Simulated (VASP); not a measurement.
# WSe (Fm-3m) in VASP: further runs, part 2 of 3

VASP 6.6.1. The steps go on from the part before.

## (3) Single point, r2SCAN+U, collinear spin

Contents of POSCAR:

```
WSe
1.0
    0.0000000000      2.8530058079      2.8530058079
    2.8530058079      0.0000000000      2.8530058079
    2.8530058079      2.8530058079      0.0000000000
W Se
1 1
Direct
    0.0000000000      0.0000000000      0.0000000000
    0.5000000000      0.5000000000      0.5000000000
```

Contents of INCAR.step1:

```
SYSTEM = WSe
PREC = Accurate ; ENCUT = 550
ISMEAR = 0 ; SIGMA = 0.1
LREAL = .FALSE. ; LASPH = .TRUE.
NELM = 200 ; ISPIN = 2
MAGMOM = 0.5 0 ; LMAXMIX = 4
LDAU = .TRUE. ; LDAUTYPE = 2
LDAUL = 2 -1 ; LDAUU = 6.2 0
LDAUJ = 0 0 ; NBANDS = 21
GGA = PE ; ALGO = Normal
EDIFF = 1E-5 ; LWAVE = .TRUE.
LCHARG = .FALSE. ; GGA_COMPAT = .FALSE.
```

Contents of INCAR.step2:

```
SYSTEM = WSe
PREC = Accurate ; ENCUT = 550
EDIFF = 1E-6 ; ISMEAR = 0
SIGMA = 0.1 ; LREAL = .FALSE.
LASPH = .TRUE. ; NELM = 200
ALGO = Normal ; ISIF = 2
LWAVE = .FALSE. ; LCHARG = .TRUE.
ISPIN = 2 ; MAGMOM = 0.5 0
LORBIT = 11 ; LMAXMIX = 4
LDAU = .TRUE. ; LDAUTYPE = 2
LDAUL = 2 -1 ; LDAUU = 6.2 0
LDAUJ = 0 0 ; LDAUPRINT = 1
METAGGA = R2SCAN ; LMIXTAU = .TRUE.
LELF = .TRUE. ; LVHAR = .TRUE.
NBANDS = 21 ; ISTART = 1
GGA_COMPAT = .FALSE.
```

Contents of KPOINTS:

```
Automatic mesh
0
G
  12 12 12
  0 0 0
```

Potentials or basis: VASP PAW PBE potentials, release 64 (W_sv, Se).

Command:

```console
$ cat potpaw_PBE.64/W_sv/POTCAR potpaw_PBE.64/Se/POTCAR > POTCAR
$ cp INCAR.step1 INCAR
$ mpirun -np 1 vasp_std > vasp.out
$ cp INCAR.step2 INCAR
$ mpirun -np 1 vasp_std > vasp.out
```

OUTCAR:

```text
SYSTEM = WSe
   PREC = Accurate
   ENCUT = 550
   EDIFF = 1E-6
   ISMEAR = 0
   LREAL = .FALSE.
   LASPH = .TRUE.
   NELM = 200
   ISIF = 2
   ISPIN = 2
   LORBIT = 11
   METAGGA = R2SCAN
   ISTART = 1

 ion  position               nearest neighbor table
   1  0.000  0.000  0.000-   2 2.85   2 2.85   2 2.85   2 2.85   2 2.85   2 2.85
   2  0.500  0.500  0.500-   1 2.85   1 2.85   1 2.85   1 2.85   1 2.85   1 2.85

  LATTYP: Found a face centered cubic cell.
 ALAT       =     5.7060116158

  Lattice vectors:

 A1 = (   0.0000000000,   2.8530058079,   2.8530058079)
 A2 = (   2.8530058079,   0.0000000000,   2.8530058079)
 A3 = (   2.8530058079,   2.8530058079,   0.0000000000)

Analysis of symmetry for initial positions (statically):
=====================================================================
 Subroutine PRICEL returns:
 Original cell was already a primitive cell.

 Routine SETGRP: Setting up the symmetry group for a
 face centered cubic supercell.

 Subroutine GETGRP returns: Found 48 space group operations
 (whereof 48 operations were pure point group operations)
 out of a pool of 48 trial point group operations.

The static configuration has the point symmetry O_h .

Analysis of symmetry for dynamics (positions and initial velocities):
=====================================================================
 Subroutine PRICEL returns:
 Original cell was already a primitive cell.

 Routine SETGRP: Setting up the symmetry group for a
 face centered cubic supercell.

 Subroutine GETGRP returns: Found 48 space group operations
 (whereof 48 operations were pure point group operations)
 out of a pool of 48 trial point group operations.

The dynamic configuration has the point symmetry O_h .

[... 184 lines left out ...]
  o =  0.7981  v =  0.0000  0.9948 -0.0000 -0.1014 -0.0000  0.0000  0.0000  0.0000  0.0000  0.0000      0.0000  0.0000  0.0000  0.0000  0.0000  0.0000  0.0000  0.0000  0.0000  0.0000
  o =  0.7981  v =  0.0000  0.1014 -0.0000  0.9948 -0.0000  0.0000  0.0000  0.0000  0.0000  0.0000      0.0000  0.0000  0.0000  0.0000  0.0000  0.0000  0.0000  0.0000  0.0000  0.0000

 number of electron      19.9999999 magnetization       3.9895544

 Free energy of the ion-electron system (eV)
  ---------------------------------------------------
  ext. energy  EPLUGINS =         0.00000000
  ---------------------------------------------------
  free energy    TOTEN  =       -59.27165437 eV

  energy without entropy =      -59.26791534  energy(sigma->0) =      -59.26978486

 E-fermi :   6.6997     XC(G=0): -11.0034

 val. band max:        6.6669196712   @ k =  -0.3333   0.2500   0.0833
 cond. band min:       6.7109295486   @ k =  -0.4167   0.2500   0.0000
 fundamental gap:      0.0440098775
 Fermi energy:         6.6997052525

 spin component 1

 k-point     1 :       0.0000    0.0000    0.0000
  band No.  band energies     occupation
      1     -70.6106      1.00000
      2     -34.5446      1.00000
      3     -34.5446      1.00000
      4     -34.5446      1.00000
      5      -9.1206      1.00000
      6       2.3059      1.00000
[... 1145 lines left out ...]
     20      21.1399      0.00000
     21      21.6727      0.00000

 [... further k-points ...]

------------------------ aborting loop because EDIFF is reached ----------------------------------------

  FORCE on cell =-STRESS in cart. coord.  units (eV):
  Direction    XX          YY          ZZ          XY          YZ          ZX
  --------------------------------------------------------------------------------------
  -------------------------------------------------------------------------------------
  Total       -0.5118050     -0.5118050     -0.5118050      0.0000000      0.0000000     -0.0000000
  in kB      -17.6553846    -17.6553846    -17.6553846      0.0000000      0.0000000     -0.0000000
  external PRESSURE =     -17.6553846 kB  Pullay stress =       0.0000000 kB

 VOLUME and BASIS-vectors are now :
 -----------------------------------------------------------------------------
  energy-cutoff  :      550.00
  volume of cell :       46.44
      direct lattice vectors                 reciprocal lattice vectors
     0.000000000  2.853005808  2.853005808    -0.175253762  0.175253762  0.175253762
     2.853005808  0.000000000  2.853005808     0.175253762 -0.175253762  0.175253762
     2.853005808  2.853005808  0.000000000     0.175253762  0.175253762 -0.175253762

 POSITION                                       TOTAL-FORCE (eV/Angst)
 -----------------------------------------------------------------------------------
      0.00000      0.00000      0.00000         0.000000      0.000000     -0.000000
      2.85301      2.85301      2.85301        -0.000000     -0.000000      0.000000
 -----------------------------------------------------------------------------------
    total drift:                                0.000000     -0.000000     -0.000000

  FREE ENERGIE OF THE ION-ELECTRON SYSTEM (eV)
  ---------------------------------------------------
  free  energy   TOTEN  =       -59.2716543734 eV

  energy  without entropy=      -59.2679153449  energy(sigma->0) =      -59.26978486

 total charge

# of ion       s       p       d       tot
------------------------------------------
    1        2.298   6.075   3.378  11.751
    2        1.439   2.413   0.052   3.905
--------------------------------------------------
tot          3.737   8.488   3.430  15.656

 magnetization (x)

# of ion       s       p       d       tot
------------------------------------------
    1        0.173   0.029   3.086   3.287
    2        0.017  -0.145   0.045  -0.082
--------------------------------------------------
tot          0.190  -0.116   3.131   3.205
```

OUTCAR.step1:

```text
SYSTEM = WSe
   PREC = Accurate
   ENCUT = 550
   ISMEAR = 0
   LREAL = .FALSE.
   LASPH = .TRUE.
[... 1398 lines left out ...]
      0.00000      0.00000      0.00000        -0.000000      0.000000      0.000000
      2.85301      2.85301      2.85301         0.000000     -0.000000     -0.000000
 -----------------------------------------------------------------------------------
    total drift:                                0.000000     -0.000000     -0.000000

  FREE ENERGIE OF THE ION-ELECTRON SYSTEM (eV)
  ---------------------------------------------------
  free  energy   TOTEN  =        -9.4368473800 eV

  energy  without entropy=       -9.4310764327  energy(sigma->0) =       -9.43396191
```

OSZICAR.step1:

```text
N       E                     dE             d eps       ncg     rms          rms(c)
DAV:   1     0.159526332101E+03    0.15953E+03   -0.95090E+03  6048   0.955E+02
DAV:   2    -0.112266354587E+01   -0.16065E+03   -0.15468E+03  6730   0.281E+02
DAV:   3    -0.765495483285E+01   -0.65323E+01   -0.64327E+01  7208   0.523E+01
DAV:   4    -0.771492518172E+01   -0.59970E-01   -0.59934E-01  6718   0.550E+00
DAV:   5    -0.771546530662E+01   -0.54012E-03   -0.54012E-03  6974   0.538E-01    0.100E+01
DAV:   6    -0.670518132046E+01    0.10103E+01   -0.39543E+00  6581   0.118E+01    0.455E+00
DAV:   7    -0.819933118800E+01   -0.14941E+01   -0.22809E+00  6558   0.401E+00    0.486E+00
DAV:   8    -0.923323096315E+01   -0.10339E+01   -0.75623E-01  6683   0.411E+00    0.267E+00
DAV:   9    -0.910546940241E+01    0.12776E+00   -0.20698E-01  6528   0.243E+00    0.231E+00
DAV:  10    -0.942127565812E+01   -0.31581E+00   -0.32243E-01  6746   0.339E+00    0.891E-01
DAV:  11    -0.942476414187E+01   -0.34885E-02   -0.35814E-02  6938   0.113E+00    0.677E-01
DAV:  12    -0.943486330884E+01   -0.10099E-01   -0.55383E-03  6578   0.465E-01    0.311E-01
DAV:  13    -0.943613026549E+01   -0.12670E-02   -0.28497E-03  6526   0.415E-01    0.113E-01
DAV:  14    -0.943646125311E+01   -0.33099E-03   -0.34513E-04  6933   0.107E-01    0.624E-02
DAV:  15    -0.943674996357E+01   -0.28871E-03   -0.31917E-04  6378   0.729E-02    0.333E-02
DAV:  16    -0.943681752495E+01   -0.67561E-04   -0.31144E-04  6097   0.698E-02    0.127E-02
DAV:  17    -0.943684721854E+01   -0.29694E-04   -0.26106E-05  5491   0.247E-02    0.696E-03
DAV:  18    -0.943684737995E+01   -0.16142E-06   -0.26852E-06  3244   0.715E-03
   1 F= -.94368474E+01 E0= -.94339619E+01  d E =-.577095E-02  mag=     3.9031
```

Run time: 9.9 min. Hardware: 1 thread of Oxide Virtual Turin-like, shared host; peak memory 0.27 GiB.

Results:

```yaml
Free_energy: -59.2717 eV
Pressure: -1.8 GPa
Band_gap_on_the_k_mesh: zero (filled and empty bands overlap)
Net_moment: 3.99 μB per cell
Site_moments: W +3.29; Se -0.08 μB
Valence_electrons_inside_the_program's_atomic_spheres: W 11.75; Se 3.90
```

Eigenvalues of the final occupation matrices:
| site | spin | trace | eigenvalues |
| --- | --- | --- | --- |
| site 1 d | 1 | 3.27 | 0.44 0.44 0.80 0.80 0.80 |
| site 1 d | 2 | 0.15 | 0.01 0.01 0.01 0.06 0.06 |

Caveat: the PAW data sets were made with another functional, which shifts forces and pressure a little; spin-orbit coupling is left out, which moves the levels of the heavy elements.

## (4) Single point, r2SCAN+U, collinear spin

POSCAR is that of step 3.

Contents of INCAR.step1:

```
  PREC = Accurate
  ENCUT = 550
  ISMEAR = -1
  SIGMA = 0.05
  LREAL = F
  LASPH = T
  NELM = 200
  ISPIN = 2
  MAGMOM = 1 0
  LMAXMIX = 4
  LDAU = T
  LDAUTYPE = 2
  LDAUL = 2 -1
  LDAUU = 6.2 0
  LDAUJ = 0 0
  NBANDS = 21
  GGA = PE
  ALGO = Normal
  EDIFF = 1E-5
  LWAVE = T
  LCHARG = F
  GGA_COMPAT = F
```

Contents of INCAR.step2:

```
  PREC = Accurate
  ENCUT = 550
  EDIFF = 1E-6
  ISMEAR = -1
  SIGMA = 0.05
  LREAL = F
  LASPH = T
  NELM = 200
  ALGO = Normal
  ISIF = 2
  LWAVE = F
  LCHARG = F
  ISPIN = 2
  MAGMOM = 1 0
  LORBIT = 11
  LMAXMIX = 4
  LDAU = T
  LDAUTYPE = 2
  LDAUL = 2 -1
  LDAUU = 6.2 0
  LDAUJ = 0 0
  LDAUPRINT = 1
  METAGGA = R2SCAN
  LMIXTAU = T
  NBANDS = 21
  ISTART = 1
  GGA_COMPAT = F
```

Contents of KPOINTS:

```
regular mesh
0
Gamma
  12 12 12
```

Potentials or basis: VASP PAW PBE potentials, release 64 (W_sv, Se).

Command:

```console
$ cat potpaw_PBE.64/W_sv/POTCAR potpaw_PBE.64/Se/POTCAR > POTCAR
$ cp INCAR.step1 INCAR
$ mpirun -np 1 vasp_std > vasp.out
$ cp INCAR.step2 INCAR
$ mpirun -np 1 vasp_std > vasp.out
```

OUTCAR:

```text
PREC = Accurate
   ENCUT = 550
   EDIFF = 1E-6
   ISMEAR = -1
   LREAL = F
   LASPH = T
   NELM = 200
   ISIF = 2
   ISPIN = 2
   LORBIT = 11
   METAGGA = R2SCAN
   ISTART = 1

 ion  position               nearest neighbor table
   1  0.000  0.000  0.000-   2 2.85   2 2.85   2 2.85   2 2.85   2 2.85   2 2.85
   2  0.500  0.500  0.500-   1 2.85   1 2.85   1 2.85   1 2.85   1 2.85   1 2.85

  LATTYP: Found a face centered cubic cell.
 ALAT       =     5.7060116158

  Lattice vectors:

 A1 = (   0.0000000000,   2.8530058079,   2.8530058079)
 A2 = (   2.8530058079,   0.0000000000,   2.8530058079)
 A3 = (   2.8530058079,   2.8530058079,   0.0000000000)

Analysis of symmetry for initial positions (statically):
=====================================================================
 Subroutine PRICEL returns:
 Original cell was already a primitive cell.

 Routine SETGRP: Setting up the symmetry group for a
 face centered cubic supercell.

[... 228 lines left out ...]
      2     -34.5451      1.00000
      3     -34.5451      1.00000
      4     -34.5451      1.00000
      5      -9.1206      1.00000
      6       2.3058      1.00000
[... 1145 lines left out ...]
     20      21.1391      0.00000
     21      21.6722      0.00000

 [... further k-points ...]

------------------------ aborting loop because EDIFF is reached ----------------------------------------

  FORCE on cell =-STRESS in cart. coord.  units (eV):
  Direction    XX          YY          ZZ          XY          YZ          ZX
  --------------------------------------------------------------------------------------
  -------------------------------------------------------------------------------------
  Total       -0.5138140     -0.5138140     -0.5138140      0.0000000      0.0000000     -0.0000000
  in kB      -17.7246868    -17.7246868    -17.7246868      0.0000000      0.0000000     -0.0000000
  external PRESSURE =     -17.7246868 kB  Pullay stress =       0.0000000 kB

 VOLUME and BASIS-vectors are now :
 -----------------------------------------------------------------------------
  energy-cutoff  :      550.00
  volume of cell :       46.44
      direct lattice vectors                 reciprocal lattice vectors
     0.000000000  2.853005808  2.853005808    -0.175253762  0.175253762  0.175253762
     2.853005808  0.000000000  2.853005808     0.175253762 -0.175253762  0.175253762
     2.853005808  2.853005808  0.000000000     0.175253762  0.175253762 -0.175253762

 POSITION                                       TOTAL-FORCE (eV/Angst)
 -----------------------------------------------------------------------------------
      0.00000      0.00000      0.00000        -0.000000     -0.000000     -0.000000
      2.85301      2.85301      2.85301         0.000000      0.000000      0.000000
 -----------------------------------------------------------------------------------
    total drift:                                0.000000     -0.000000     -0.000000

  FREE ENERGIE OF THE ION-ELECTRON SYSTEM (eV)
  ---------------------------------------------------
  free  energy   TOTEN  =       -59.2728879013 eV

  energy  without entropy=      -59.2667077710  energy(sigma->0) =      -59.26979784

 total charge

# of ion       s       p       d       tot
------------------------------------------
    1        2.298   6.075   3.378  11.751
    2        1.439   2.413   0.052   3.905
--------------------------------------------------
tot          3.737   8.488   3.430  15.656

 magnetization (x)

# of ion       s       p       d       tot
------------------------------------------
    1        0.173   0.028   3.085   3.286
    2        0.017  -0.145   0.045  -0.082
--------------------------------------------------
tot          0.190  -0.116   3.130   3.204
```

It took 9.4 min on 1 thread of Oxide Virtual Turin-like, shared host; peak memory 0.27 GiB.

What came out:

```yaml
Free_energy: -59.2729 eV
Pressure: -1.8 GPa
Band_gap_on_the_k_mesh: zero (filled and empty bands overlap)
Net_moment: 3.99 μB per cell
Site_moments: W +3.29; Se -0.08 μB
Valence_electrons_inside_the_program's_atomic_spheres: W 11.75; Se 3.90
```

Eigenvalues of the final occupation matrices:
```
    site  spin  trace               eigenvalues
site 1 d     1   3.27  0.44 0.44 0.80 0.80 0.80
site 1 d     2   0.15  0.01 0.01 0.01 0.06 0.06
```

Caveat: the PAW data sets were made with another functional, which shifts forces and pressure a little; spin-orbit coupling is left out, which moves the levels of the heavy elements.

## (5) Single point, r2SCAN+U, collinear spin

This run uses another cell than the first one, of 24.15 Å³/atom.

Contents of POSCAR:

```
WSe
1.0
    0.0000000000      2.8905496635      2.8905496635
    2.8905496635      0.0000000000      2.8905496635
    2.8905496635      2.8905496635      0.0000000000
W Se
1 1
Direct
    0.0000000000      0.0000000000      0.0000000000
    0.5000000000      0.5000000000      0.5000000000
```

Contents of INCAR.step1:

```
ALGO = Normal ; EDIFF = 1E-5
ENCUT = 550 ; GGA = PE
GGA_COMPAT = False ; ISMEAR = 0
ISPIN = 2 ; LASPH = True
LCHARG = False ; LDAU = True
LDAUJ = 0 0 ; LDAUL = 2 -1
LDAUTYPE = 2 ; LDAUU = 6.2 0
LMAXMIX = 4 ; LREAL = False
LWAVE = True ; MAGMOM = 1 0
NBANDS = 21 ; NELM = 200
PREC = Accurate ; SIGMA = 0.1
```

Contents of INCAR.step2:

```
ALGO = Normal ; EDIFF = 1E-6
ENCUT = 550 ; GGA_COMPAT = False
ISIF = 2 ; ISMEAR = 0
ISPIN = 2 ; ISTART = 1
LASPH = True ; LCHARG = True
LDAU = True ; LDAUJ = 0 0
LDAUL = 2 -1 ; LDAUPRINT = 1
LDAUTYPE = 2 ; LDAUU = 6.2 0
LELF = True ; LMAXMIX = 4
LMIXTAU = True ; LORBIT = 11
LREAL = False ; LVHAR = True
LWAVE = False ; MAGMOM = 1 0
METAGGA = R2SCAN ; NBANDS = 21
NELM = 200 ; PREC = Accurate
SIGMA = 0.1
```

Contents of KPOINTS:

```
k-points
0
Gamma
  12 12 12
```

Command:

```console
$ cat potpaw_PBE.64/W_sv/POTCAR potpaw_PBE.64/Se/POTCAR > POTCAR
$ cp INCAR.step1 INCAR
$ mpirun -np 1 vasp_std > vasp.out
$ cp INCAR.step2 INCAR
$ mpirun -np 1 vasp_std > vasp.out
```

Run time: 12 min. Hardware: 1 thread of Oxide Virtual Turin-like, shared host; peak memory 0.27 GiB.

The run converged. Its results:

* Free energy: -59.2358 eV
* Pressure: -4.4 GPa
* Band gap on the k mesh: zero (filled and empty bands overlap)
* Net moment: 4.00 μB per cell
* Site moments: W +3.30; Se -0.10 μB
* Valence electrons inside the program's atomic spheres: W 11.72; Se 3.88

Levels at points of the mesh, in eV from the Fermi level:
Spin up:
```tsv
k point	band 9	band 10	band 11	band 12	band 13	band 14	band 15	band 16
(0.00, 0.00, 0.00)	-2.79	-2.79	-2.79	-1.84	-1.84	-1.26	7.67	9.88
(0.50, 0.00, 0.00)	-3.06	-3.06	-2.87	1.62	2.87	2.87	4.65	4.65
(0.50, 0.50, 0.00)	-4.04	-3.01	-3.01	-1.59	-1.22	0.17	7.27	8.07
```
Spin down:
```
           k point  band 6  band 7  band 8  band 9  band 10  band 11
(0.00, 0.00, 0.00)   -2.86   -2.86   -2.86    0.81     2.04     2.04
(0.50, 0.00, 0.00)   -6.75   -4.12   -4.12    2.60     4.22     4.47
(0.50, 0.50, 0.00)   -5.75   -3.97   -3.97    0.12     1.21     3.11
```

Eigenvalues of the final occupation matrices:
| site | spin | trace | eigenvalues |
| --- | --- | --- | --- |
| site 1 d | 1 | 3.26 | 0.43 0.43 0.80 0.80 0.80 |
| site 1 d | 2 | 0.14 | 0.01 0.01 0.01 0.05 0.05 |

Caveat: the cell stands under tension; the PAW data sets were made with another functional, which shifts forces and pressure a little; spin-orbit coupling is left out, which moves the levels of the heavy elements.

(Part 2 of 3 ends here.)

The gap in the log of VASP goes by the Fermi energy; the results here count the filled bands.